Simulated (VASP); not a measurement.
# SnO in VASP: further runs

Runs on SnO. Level: PBE+D3(BJ). Tasks: single point.

Everything below comes from runs of VASP 6.6.1. Logs are shortened: lines on timing, memory, paths and dates and some standing lists are left out, and cuts for length are marked.

## (1) The cell of the first run

The cell holds a slab with vacuum, 8 atoms: a = 3.820 Å, b = 3.820 Å, c = 22.226 Å, α = 90.00°, β = 90.00°, γ = 90.00°.

## (2) Single point, PBE+D3(BJ) (layers slid over each other)

INCAR

```
SYSTEM = SnO
PREC     = Accurate       ! precision mode
ENCUT    = 520            ! plane-wave cutoff, eV
EDIFF    = 1E-6           ! SCF threshold, eV
ISMEAR   = 0              ! smearing method
SIGMA    = 0.05           ! smearing width, eV
LREAL    = .FALSE.        ! projectors in reciprocal space
LASPH    = .TRUE.         ! aspherical terms in the spheres
NELM     = 120            ! most SCF steps
ALGO     = Normal         ! electronic algorithm
ISIF     = 2              ! what is computed and relaxed
LWAVE    = .FALSE.        ! write WAVECAR
LCHARG   = .TRUE.         ! write CHGCAR
LDIPOL   = .TRUE.       
IDIPOL   = 3            
DIPOL    = 0.5 0.5 0.428
GGA      = PE             ! functional
IVDW     = 12             ! dispersion correction
LELF     = .TRUE.         ! ELF
LVHAR    = .TRUE.       
LVACPOTAV= .TRUE.       
NBANDS   = 50             ! bands
GGA_COMPAT= .FALSE.      
NELMDL   = -8
```

KPOINTS

```
regular mesh
0
G
  7 7 1
  0 0 0
```

POSCAR

```
SnO
1.0
    3.8201710175      0.0000000000      0.0000000000
    0.0000000000      3.8201710175      0.0000000000
    0.0000000000      0.0000000000     22.2260715637
Sn O
4 4
Direct
    0.5000000000      0.0000000000      0.2024649290
    0.0000000000      0.5000000000      0.3087831227
    0.2500000000      0.7500000000      0.5472418168
   -0.2500000000      1.2500000000      0.6535600105
    0.0000000000      0.0000000000      0.2556240258
    0.5000000000      0.5000000000      0.2556240258
   -0.2500000000      0.7500000000      0.6004009136
    0.2500000000      1.2500000000      0.6004009136
```

Potentials or basis: VASP PAW PBE potentials, release 64 (Sn_d, O).

On the command line:

```
cat potpaw_PBE.64/Sn_d/POTCAR potpaw_PBE.64/O/POTCAR > POTCAR
mpirun -np 1 vasp_std > vasp.out
```

OUTCAR:

```text
SYSTEM = SnO
   PREC = Accurate
   ENCUT = 520
   EDIFF = 1E-6
   ISMEAR = 0
   LREAL = .FALSE.
   LASPH = .TRUE.
   NELM = 120
   ISIF = 2
   GGA = PE
   IVDW = 12
   NELMDL = -8
 IVDW          = 12

 ion  position               nearest neighbor table
   1  0.500  0.000  0.202-   5 2.25   6 2.25   6 2.25   5 2.25   2 3.59   2 3.59   2 3.59   2 3.59

   2  0.000  0.500  0.309-   5 2.25   6 2.25   5 2.25   6 2.25   1 3.59   1 3.59   1 3.59   1 3.59

   3  0.250  0.750  0.547-   7 2.25   8 2.25   8 2.25   7 2.25   4 3.59   4 3.59   4 3.59   4 3.59

   4  0.750  0.250  0.654-   7 2.25   8 2.25   7 2.25   8 2.25   3 3.59   3 3.59   3 3.59   3 3.59

   5  0.000  0.000  0.256-   1 2.25   1 2.25   2 2.25   2 2.25
   6  0.500  0.500  0.256-   1 2.25   1 2.25   2 2.25   2 2.25
   7  0.750  0.750  0.600-   3 2.25   3 2.25   4 2.25   4 2.25
   8  0.250  0.250  0.600-   3 2.25   3 2.25   4 2.25   4 2.25

  LATTYP: Found a simple tetragonal cell.
 ALAT       =     3.8201710175
 C/A-ratio  =     5.8180828717

  Lattice vectors:

 A1 = (   3.8201710175,   0.0000000000,   0.0000000000)
 A2 = (   0.0000000000,   3.8201710175,   0.0000000000)
 A3 = (   0.0000000000,   0.0000000000,  22.2260715637)

Analysis of symmetry for initial positions (statically):
=====================================================================
 Subroutine PRICEL returns:
 Original cell was already a primitive cell.

 Routine SETGRP: Setting up the symmetry group for a
 simple tetragonal supercell.

 Subroutine GETGRP returns: Found  4 space group operations
 (whereof  1 operations were pure point group operations)
 out of a pool of 16 trial point group operations.

The static configuration has the point symmetry C_1 .
 The point group associated with its full space group is C_2h.

Analysis of symmetry for dynamics (positions and initial velocities):
=====================================================================
 Subroutine PRICEL returns:
 Original cell was already a primitive cell.

 Routine SETGRP: Setting up the symmetry group for a
 simple tetragonal supercell.

 Subroutine GETGRP returns: Found  4 space group operations
 (whereof  1 operations were pure point group operations)
 out of a pool of 16 trial point group operations.

The dynamic configuration has the point symmetry C_1 .
 The point group associated with its full space group is C_2h.

 Subroutine INISYM returns: Found  4 space group operations
 (whereof  1 operations are pure point group operations),
 and found     1 'primitive' translations

----------------------------------------------------------------------------------------

                                     Primitive cell

  volume of cell :     324.3608

  direct lattice vectors                    reciprocal lattice vectors
     3.820171017  0.000000000  0.000000000     0.261768386  0.000000000  0.000000000
     0.000000000  3.820171017  0.000000000     0.000000000  0.261768386  0.000000000
     0.000000000  0.000000000 22.226071564     0.000000000  0.000000000  0.044992206

  length of vectors
     3.820171017  3.820171017 22.226071564     0.261768386  0.261768386  0.044992206

  position of ions in fractional coordinates (direct lattice)
     0.500000000  0.000000000  0.202464929
     0.000000000  0.500000000  0.308783123
     0.250000000  0.750000000  0.547241817
     0.750000000  0.250000000  0.653560011
     0.000000000  0.000000000  0.255624026
     0.500000000  0.500000000  0.255624026
     0.750000000  0.750000000  0.600400914
     0.250000000  0.250000000  0.600400914

  ion indices of the primitive-cell ions
   primitive index   ion index
                 1           1
                 2           2
                 3           3
                 4           4
                 5           5
                 6           6
                 7           7
                 8           8

----------------------------------------------------------------------------------------

 KPOINTS: regular mesh

Automatic generation of k-mesh.
 Grid dimensions read from file:
 generate k-points for:    7    7    1

 Generating k-lattice:

  Cartesian coordinates                     Fractional coordinates (reciprocal lattice)
     0.037395484  0.000000000  0.000000000     0.142857143  0.000000000  0.000000000
     0.000000000  0.037395484  0.000000000     0.000000000  0.142857143  0.000000000
     0.000000000  0.000000000  0.044992206     0.000000000  0.000000000  1.000000000

  Length of vectors
     0.037395484  0.037395484  0.044992206

  Shift w.r.t. Gamma in fractional coordinates (k-lattice)
     0.000000000  0.000000000  0.000000000

 Subroutine IBZKPT returns following result:
 ===========================================

 Found     16 irreducible k-points:

 Following reciprocal coordinates:
            Coordinates               Weight
  0.000000  0.000000  0.000000      1.000000
  0.142857  0.000000  0.000000      4.000000
  0.285714  0.000000  0.000000      4.000000
  0.428571  0.000000  0.000000      4.000000
  0.142857  0.142857  0.000000      2.000000
 -0.142857  0.142857  0.000000      2.000000
[... 8 lines left out ...]
  0.428571  0.428571  0.000000      2.000000
 -0.428571  0.428571  0.000000      2.000000
   k-points           NKPTS =     16   k-points in BZ     NKDIM =     16   number of bands    NBANDS=     50
   number of dos      NEDOS =    301   number of ions     NIONS =      8
   total plane-waves  NPLWV = 131712
   dimension x,y,z NGX =    28 NGY =   28 NGZ =  168
   dimension x,y,z NGXF=    56 NGYF=   56 NGZF=  336
   ions per type =               4   4
   NGX,Y,Z   is equivalent  to a cutoff of  12.19, 12.19, 12.57 a.u.
   NGXF,Y,Z  is equivalent  to a cutoff of  24.37, 24.37, 25.13 a.u.
 SYSTEM =  SnO
   PREC   = accura    normal or accurate (medium, high low for compatibility)
   ISTART =      0    job   : 0-new  1-cont  2-samecut
   ICHARG =      2    charge: 1-file 2-atom 10-const
   ISPIN  =      1    spin polarized calculation?
   LNONCOLLINEAR =      F non collinear calculations
   LSORBIT =      F    spin-orbit coupling
   LASPH  =      T    aspherical Exc in radial PAW
   ENCUT  =  520.0 eV  38.22 Ry    6.18 a.u.   7.10  7.10 41.33*2*pi/ulx,y,z
   NELM   =    120;   NELMIN=  2; NELMDL= -8     # of ELM steps
   EDIFF  = 0.1E-05   stopping-criterion for ELM
   LREAL  =      F    real-space projection
[... 7 lines left out ...]
   TEBEG  =    0.0;   TEEND  =   0.0 temperature during run
   PSTRESS=    0.0 pullay stress
   NELECT =      80.0000    total number of electrons
   NUPDOWN=      -1.0000    fix difference up-down
   EMIN   =  10.00;   EMAX   =-10.00  energy-range for DOS
   EFERMI =   0.00;   METHOD = LEGACY
   ISMEAR =     0;   SIGMA  =   0.05  broadening in eV -4-tet -1-fermi 0-gaus
   EFERMI_NEDOS =   21; number of points for ismear=-14 and -15
   IALGO  =     38    algorithm
   IMIX   =      4    mixing-type and parameters
     AMIX     =   0.40;   BMIX     =  1.00
     AMIX_MAG =   1.60;   BMIX_MAG =  1.00
  volume/ion in A,a.u.               =      40.55       273.61
  Fermi-wavevector in a.u.,A,eV,Ry     =   1.026665  1.940115 14.341096  1.054041
  Thomas-Fermi vector in A             =   2.160570
   LORBIT       =      0    0 simple, 1 ext, 2 COOP (PROOUT), +10 PAW based schemes
   GGA     = PE    functional components
   LHFCALC =     F    Hartree Fock is set to
   AEXX    =    0.0000 exact exchange contribution
   IVDW    =    12    specifies the selected vdW correction
   LEPSILON=     F    determine dielectric tensor
   LRPA    =     F    only Hartree local field effects (RPA)
 non-spin polarized calculation
 Gauss-broadening in eV      SIGMA  =   0.05
  energy-cutoff  :      520.00
  volume of cell :      324.36
 maximum number of plane-waves:      8769
   NGX = 15   NGY = 15   NGZ = 83

 dipolmoment           0.000000      0.000000      0.000103 electrons x Angstroem

 number of electron      79.9999970 magnetization

 dipolmoment           0.000000      0.000000     -0.000013 electrons x Angstroem

 Free energy of the ion-electron system (eV)
  ---------------------------------------------------
  ext. energy  EPLUGINS =         0.00000000
  ---------------------------------------------------
  free energy    TOTEN  =       -45.16625521 eV

  energy without entropy =      -45.16625521  energy(sigma->0) =      -45.16625521

 E-fermi :  -0.1512     XC(G=0):  -5.4214

 val. band max:       -0.3836218061   @ k =  -0.1429   0.1429   0.0000
 cond. band min:       2.3703496459   @ k =   0.0000   0.0000   0.0000
 fundamental gap:      2.7539714520
 Fermi energy:        -0.1511976230

 k-point     1 :       0.0000    0.0000    0.0000
  band No.  band energies     occupation
      1     -21.0524      2.00000
      2     -21.0523      2.00000
      3     -20.6917      2.00000
      4     -20.6916      2.00000
      5     -20.6536      2.00000
      6     -20.6535      2.00000
[... 42 lines left out ...]
     49       5.1527      0.00000
     50       5.3233      0.00000

 k-point     2 :       0.1429    0.0000    0.0000
  band No.  band energies     occupation
      1     -21.0434      2.00000
      2     -21.0434      2.00000
      3     -20.6923      2.00000
      4     -20.6922      2.00000
      5     -20.6554      2.00000
      6     -20.6553      2.00000
[... 42 lines left out ...]
     49       5.3302      0.00000
     50       5.5927      0.00000

 k-point     3 :       0.2857    0.0000    0.0000
  band No.  band energies     occupation
      1     -21.0185      2.00000
      2     -21.0184      2.00000
      3     -20.7886      2.00000
      4     -20.7886      2.00000
      5     -20.6598      2.00000
      6     -20.6597      2.00000
[... 42 lines left out ...]
     49       5.5999      0.00000
     50       5.8267      0.00000

 k-point     4 :       0.4286    0.0000    0.0000
  band No.  band energies     occupation
      1     -20.9746      2.00000
      2     -20.9745      2.00000
      3     -20.8997      2.00000
      4     -20.8996      2.00000
      5     -20.6628      2.00000
      6     -20.6628      2.00000
[... 575 lines left out ...]
 k-point    15 :       0.4286    0.4286    0.0000
  band No.  band energies     occupation
      1     -20.9931      2.00000
      2     -20.9930      2.00000
      3     -20.9791      2.00000
      4     -20.9791      2.00000
      5     -20.6584      2.00000
      6     -20.6584      2.00000
[... 42 lines left out ...]
     49       6.1604      0.00000
     50       6.3078      0.00000

 k-point    16 :      -0.4286    0.4286    0.0000
  band No.  band energies     occupation
      1     -20.9931      2.00000
      2     -20.9930      2.00000
      3     -20.9791      2.00000
      4     -20.9791      2.00000
      5     -20.6584      2.00000
      6     -20.6584      2.00000
[... 42 lines left out ...]
     49       6.1309      0.00000
     50       6.3911      0.00000

------------------------ aborting loop because EDIFF is reached ----------------------------------------

 Edisp (eV)   -1.16979

 E8    (eV) :    -0.5174

  FORCE on cell =-STRESS in cart. coord.  units (eV):
  Direction    XX          YY          ZZ          XY          YZ          ZX
  --------------------------------------------------------------------------------------
  -------------------------------------------------------------------------------------
  Total       0.15692     0.15692    -0.00654     0.00130     0.01452     0.01452
  in kB       0.77508     0.77508    -0.03230     0.00641     0.07171     0.07171
  external pressure =        0.51 kB  Pullay stress =        0.00 kB

 VOLUME and BASIS-vectors are now :
 -----------------------------------------------------------------------------
  energy-cutoff  :      520.00
  volume of cell :      324.36
      direct lattice vectors                 reciprocal lattice vectors
     3.820171017  0.000000000  0.000000000     0.261768386  0.000000000  0.000000000
     0.000000000  3.820171017  0.000000000     0.000000000  0.261768386  0.000000000
     0.000000000  0.000000000 22.226071564     0.000000000  0.000000000  0.044992206

 POSITION                                       TOTAL-FORCE (eV/Angst)
 -----------------------------------------------------------------------------------
      1.91009      0.00000      4.50000        -0.000337     -0.000337     -0.090846
      0.00000      1.91009      6.86304        -0.000434     -0.000434      0.136188
      0.95504      2.86513     12.16304         0.000434      0.000434     -0.136188
      2.86513      0.95504     14.52607         0.000337      0.000337      0.090846
      0.00000      0.00000      5.68152         0.000624     -0.001798      0.002048
      1.91009      1.91009      5.68152        -0.001798      0.000624      0.002048
      2.86513      2.86513     13.34455         0.001798     -0.000624     -0.002048
      0.95504      0.95504     13.34455        -0.000624      0.001798     -0.002048
 -----------------------------------------------------------------------------------
    total drift:                               -0.000000     -0.000000     -0.000651

  FREE ENERGIE OF THE ION-ELECTRON SYSTEM (eV)
  ---------------------------------------------------
  free  energy   TOTEN  =       -46.3360413099 eV

  energy  without entropy=      -46.3360413099  energy(sigma->0) =      -46.33604131

 vacuum level on the upper side and lower side of the slab         4.929         4.929
```

It took 14 min on 1 thread of Oxide Virtual Turin-like, shared host; peak memory 0.41 GiB.

Results:

* Free energy: -46.3360 eV
* Largest force: 0.136 eV/Å
* Band gap on the k mesh: 2.75 eV (least direct gap 2.78 eV)
* Dispersion energy per atom: -0.146 eV

Forces in eV/Å, atoms in the order of the input:
```
Sn   0.000  0.000 -0.091
Sn   0.000  0.000  0.136
Sn   0.000  0.000 -0.136
Sn   0.000  0.000  0.091
O    0.001 -0.002  0.002
O   -0.002  0.001  0.002
O    0.002 -0.001 -0.002
O   -0.001  0.002 -0.002
```

Caveat: the cell differs from its parent crystal (layers slid over each other); spin-orbit coupling is left out, which moves the levels of the heavy elements.

## (3) Single point, PBE+D3(BJ) (layers slid over each other)

INCAR

```
ALGO = Normal
DIPOL = 0.5 0.5 0.399
EDIFF = 1E-6
ENCUT = 520
GGA = PE
GGA_COMPAT = F
IDIPOL = 3
ISIF = 2
ISMEAR = 0
IVDW = 12
LASPH = T
LCHARG = T
LDIPOL = T
LELF = T
LREAL = F
LVACPOTAV = T
LVHAR = T
LWAVE = F
NBANDS = 50
NELM = 120
NELMDL = -8
PREC = Accurate
SIGMA = 0.05
```

KPOINTS

```
k-points
0
Gamma
  7 7 1
```

POSCAR

```
SnO
1.0
    3.8201710175      0.0000000000      0.0000000000
    0.0000000000      3.8201710175      0.0000000000
    0.0000000000      0.0000000000     22.2260715637
Sn O
4 4
Direct
    0.5000000000      0.0000000000      0.2024649290
    0.0000000000      0.5000000000      0.3087831227
    0.3750000000      0.8750000000      0.4896517925
   -0.1250000000      1.3750000000      0.5959699862
    0.0000000000      0.0000000000      0.2556240258
    0.5000000000      0.5000000000      0.2556240258
   -0.1250000000      0.8750000000      0.5428108894
    0.3750000000      1.3750000000      0.5428108894
```

Potentials or basis: VASP PAW PBE potentials, release 64 (Sn_d, O).

On the command line:

```
cat potpaw_PBE.64/Sn_d/POTCAR potpaw_PBE.64/O/POTCAR > POTCAR
mpirun -np 1 vasp_std > vasp.out
```

It took 12 min on 1 thread of Oxide Virtual Turin-like, shared host; peak memory 0.41 GiB.

Results (log left out):

| Item | Value |
| --- | --- |
| Free energy | -46.4508 eV |
| Largest force | 0.176 eV/Å |
| Band gap on the k mesh | 2.53 eV (least direct gap 2.55 eV) |
| Dispersion energy per atom | -0.157 eV |

Forces on the atoms (eV/Å):
```
Sn  -0.003 -0.003 -0.076
Sn  -0.012 -0.012  0.175
Sn   0.012  0.012 -0.175
Sn   0.003  0.003  0.076
O    0.006 -0.016  0.014
O   -0.016  0.006  0.014
O    0.016 -0.006 -0.014
O   -0.006  0.016 -0.014
```

Levels at points of the mesh, in eV from the valence-band top:
```
           k point  band 36  band 37  band 38  band 39  band 40  band 41  band 42  band 43  band 44  band 45
(0.00, 0.00, 0.00)    -1.96    -1.96    -1.96    -0.63    -0.02     2.53     2.85     2.85     3.86     4.86
```

Caveat: the cell differs from its parent crystal (layers slid over each other); spin-orbit coupling is left out, which moves the levels of the heavy elements.
